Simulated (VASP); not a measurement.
# La (P6_3/mmc) in VASP: notebook

Runs on La. Level: PBE. Tasks: single point, relaxation of shape and atoms at fixed volume.

Everything below comes from runs of VASP 6.6.1. Logs are shortened: lines on timing, memory, paths and dates and some standing lists are left out, and cuts for length are marked.

**1. The cell of the first run**

It takes space group P6_3/mmc (No. 194, hexagonal). Conventional cell: a = 3.750 Å, b = 3.750 Å, c = 6.070 Å, α = 90.00°, β = 90.00°, γ = 120.00°. La (site symmetry -6m2) has 12 La at 3.73 to 3.75 Å within 4.9 Å.

**2. Single point, PBE**

File INCAR:

```
ALGO     = Fast           # electronic algorithm
EDIFF    = 1E-6           # SCF threshold, eV
ENCUT    = 520            # plane-wave cutoff, eV
GGA      = PE             # functional
ISIF     = 2              # what is computed and relaxed
ISMEAR   = 0              # smearing method
LASPH    = True           # aspherical terms in the spheres
LCHARG   = False          # write CHGCAR
LREAL    = False          # projectors in reciprocal space
LWAVE    = False          # write WAVECAR
NBANDS   = 18             # bands
NELM     = 100            # most SCF steps
PREC     = Accurate       # precision mode
SIGMA    = 0.1            # smearing width, eV
```

File KPOINTS:

```
k-points
0
Gamma
  15 15 8
```

File POSCAR:

```
La
1.0
    3.7500000000      0.0000000000      0.0000000000
   -1.8750000000      3.2475952642      0.0000000000
    0.0000000000      0.0000000000      6.0700000000
La
2
Direct
    0.3333333333      0.6666666667      0.2500000000
    0.6666666667      0.3333333333      0.7500000000
```

Potentials or basis: VASP PAW PBE potentials, release 64 (La).

Command:

```
$ cat potpaw_PBE.64/La/POTCAR > POTCAR
$ mpirun -np 1 vasp_std > vasp.out
```

OUTCAR:

```text
EDIFF = 1E-6
   ENCUT = 520
   GGA = PE
   ISIF = 2
   ISMEAR = 0
   LASPH = True
   LREAL = False
   NELM = 100
   PREC = Accurate

 ion  position               nearest neighbor table
   1  0.333  0.667  0.250-
   2  0.667  0.333  0.750-

  LATTYP: Found a hexagonal cell.
 ALAT       =     3.7500000000
 C/A-ratio  =     1.6186666667

  Lattice vectors:

 A1 = (   3.7500000000,   0.0000000000,   0.0000000000)
 A2 = (  -1.8750000000,   3.2475952642,   0.0000000000)
 A3 = (   0.0000000000,   0.0000000000,   6.0700000000)

Analysis of symmetry for initial positions (statically):
=====================================================================
 Subroutine PRICEL returns:
 Original cell was already a primitive cell.

 Routine SETGRP: Setting up the symmetry group for a
 hexagonal supercell.

 Subroutine GETGRP returns: Found 24 space group operations
 (whereof 12 operations were pure point group operations)
 out of a pool of 24 trial point group operations.

The static configuration has the point symmetry D_3d.
 The point group associated with its full space group is D_6h.

Analysis of symmetry for dynamics (positions and initial velocities):
=====================================================================
 Subroutine PRICEL returns:
 Original cell was already a primitive cell.

 Routine SETGRP: Setting up the symmetry group for a
 hexagonal supercell.

 Subroutine GETGRP returns: Found 24 space group operations
 (whereof 12 operations were pure point group operations)
 out of a pool of 24 trial point group operations.

The dynamic configuration has the point symmetry D_3d.
 The point group associated with its full space group is D_6h.

 Subroutine INISYM returns: Found 24 space group operations
 (whereof 12 operations are pure point group operations),
 and found     1 'primitive' translations

----------------------------------------------------------------------------------------

                                     Primitive cell

  volume of cell :      73.9234

  direct lattice vectors                    reciprocal lattice vectors
     3.750000000  0.000000000  0.000000000     0.266666667  0.153960072  0.000000000
    -1.875000000  3.247595264  0.000000000     0.000000000  0.307920144  0.000000000
[... 77 lines left out ...]
   ISTART =      0    job   : 0-new  1-cont  2-samecut
   ICHARG =      2    charge: 1-file 2-atom 10-const
   ISPIN  =      1    spin polarized calculation?
   LNONCOLLINEAR =      F non collinear calculations
   LSORBIT =      F    spin-orbit coupling
   LASPH  =      T    aspherical Exc in radial PAW
   ENCUT  =  520.0 eV  38.22 Ry    6.18 a.u.   6.97  6.97 11.29*2*pi/ulx,y,z
   NELM   =    100;   NELMIN=  2; NELMDL= -5     # of ELM steps
   EDIFF  = 0.1E-05   stopping-criterion for ELM
   LREAL  =      F    real-space projection
   EDIFFG = 0.1E-04   stopping-criterion for IOM
   NSW    =      0    number of steps for IOM
   IBRION =     -1    ionic relax: 0-MD 1-quasi-New 2-CG
   NFREE  =      0    steps in history (QN), initial steepest desc. (CG)
   ISIF   =      2    stress and relaxation
   ISYM   =      2    0-nonsym 1-usesym 2-fastsym
   POTIM  = 0.5000    time-step for ionic-motion
   TEBEG  =    0.0;   TEEND  =   0.0 temperature during run
   PSTRESS=    0.0 pullay stress
   NELECT =      22.0000    total number of electrons
   NUPDOWN=      -1.0000    fix difference up-down
   EMIN   =  10.00;   EMAX   =-10.00  energy-range for DOS
   EFERMI =   0.00;   METHOD = LEGACY
   ISMEAR =     0;   SIGMA  =   0.10  broadening in eV -4-tet -1-fermi 0-gaus
   EFERMI_NEDOS =   21; number of points for ismear=-14 and -15
   IALGO  =     68    algorithm
   IMIX   =      4    mixing-type and parameters
     AMIX     =   0.40;   BMIX     =  1.00
     AMIX_MAG =   1.60;   BMIX_MAG =  1.00
  volume/ion in A,a.u.               =      36.96       249.43
  Fermi-wavevector in a.u.,A,eV,Ry     =   1.093004  2.065478 16.254307  1.194658
  Thomas-Fermi vector in A             =   2.229281
   LORBIT       =      0    0 simple, 1 ext, 2 COOP (PROOUT), +10 PAW based schemes
   GGA     = PE    functional components
   LHFCALC =     F    Hartree Fock is set to
   AEXX    =    0.0000 exact exchange contribution
   IVDW    =     0    specifies the selected vdW correction
   LEPSILON=     F    determine dielectric tensor
   LRPA    =     F    only Hartree local field effects (RPA)
 non-spin polarized calculation
 RMM-DIIS sequential band-by-band and
 Gauss-broadening in eV      SIGMA  =   0.10
  energy-cutoff  :      520.00
  volume of cell :       73.92
 maximum number of plane-waves:      2016
 NGX is ok and might be reduce to    28

 number of electron      21.9999997 magnetization

 Free energy of the ion-electron system (eV)
  ---------------------------------------------------
  ext. energy  EPLUGINS =         0.00000000
  ---------------------------------------------------
  free energy    TOTEN  =        -9.71881313 eV

  energy without entropy =       -9.69892099  energy(sigma->0) =       -9.70886706

 E-fermi :   7.8870     XC(G=0):  -9.5806

 val. band max:        7.8703464244   @ k =   0.2667   0.2667   0.1250
 cond. band min:       7.9049174504   @ k =   0.3333   0.2000   0.5000
 fundamental gap:      0.0345710261
 Fermi energy:         7.8869789813

 k-point     1 :       0.0000    0.0000    0.0000
  band No.  band energies     occupation
      1     -24.9521      2.00000
      2     -24.7461      2.00000
      3      -9.3391      2.00000
      4      -8.1372      2.00000
      5      -8.1372      2.00000
      6      -7.9506      2.00000
[... 481 lines left out ...]
      5      -8.6641      2.00000
      6      -8.6263      2.00000
[... 10 lines left out ...]
     17       9.7603      0.00000
     18       9.8236      0.00000

 [... further k-points ...]
[... 5 lines left out ...]
  --------------------------------------------------------------------------------------
  -------------------------------------------------------------------------------------
  Total        0.2369196      0.2369196      0.2791442      0.0000000     -0.0000000      0.0000000
  in kB        5.1348721      5.1348721      6.0500263      0.0000000     -0.0000000      0.0000000
  external PRESSURE =       5.4399235 kB  Pullay stress =       0.0000000 kB

 VOLUME and BASIS-vectors are now :
 -----------------------------------------------------------------------------
  energy-cutoff  :      520.00
  volume of cell :       73.92
      direct lattice vectors                 reciprocal lattice vectors
     3.750000000  0.000000000  0.000000000     0.266666667  0.153960072  0.000000000
    -1.875000000  3.247595264  0.000000000     0.000000000  0.307920144  0.000000000
     0.000000000  0.000000000  6.070000000     0.000000000  0.000000000  0.164744646

 POSITION                                       TOTAL-FORCE (eV/Angst)
 -----------------------------------------------------------------------------------
     -0.00000      2.16506      1.51750        -0.000000      0.000000      0.000000
      1.87500      1.08253      4.55250         0.000000     -0.000000      0.000000
 -----------------------------------------------------------------------------------
    total drift:                                0.000000     -0.000000      0.000000

  FREE ENERGIE OF THE ION-ELECTRON SYSTEM (eV)
  ---------------------------------------------------
  free  energy   TOTEN  =        -9.7188131303 eV

  energy  without entropy=       -9.6989209870  energy(sigma->0) =       -9.70886706
```

OSZICAR:

```text
N       E                     dE             d eps       ncg     rms          rms(c)
DAV:   1     0.252501726855E+03    0.25250E+03   -0.80568E+03  4876   0.167E+03
DAV:   2     0.276433360719E+02   -0.22486E+03   -0.22158E+03  6844   0.301E+02
DAV:   3    -0.617508073029E+01   -0.33818E+02   -0.33144E+02  8076   0.137E+02
[... 24 lines left out ...]
RMM:  28    -0.971880749142E+01   -0.34393E-05   -0.27000E-05  6938   0.466E-02    0.187E-03
RMM:  29    -0.971880946103E+01   -0.19696E-05   -0.18818E-05  6616   0.418E-02    0.632E-04
RMM:  30    -0.971881121962E+01   -0.17586E-05   -0.16648E-05  6363   0.408E-02    0.144E-03
RMM:  31    -0.971881243074E+01   -0.12111E-05   -0.12030E-05  6167   0.316E-02    0.299E-03
RMM:  32    -0.971881313029E+01   -0.69955E-06   -0.98241E-06  5938   0.278E-02
   1 F= -.97188131E+01 E0= -.97088671E+01  d E =-.198921E-01
```

Run time: 12 min. Hardware: 1 thread of Intel Xeon Platinum 8259CL at 2.50GHz (Skylake/Cascade Lake), shared host; peak memory 0.32 GiB.

What came out:

- Free energy: -9.7188 eV
- Pressure: 0.5 GPa
- Band gap on the k mesh: zero (bands 11 and 12 overlap by 1.48 eV)

Caveat: spin-orbit coupling is left out, which moves the levels of the heavy elements.

[end of part 1 of 2]

The gap in the log of VASP goes by the Fermi energy; the results here count the filled bands.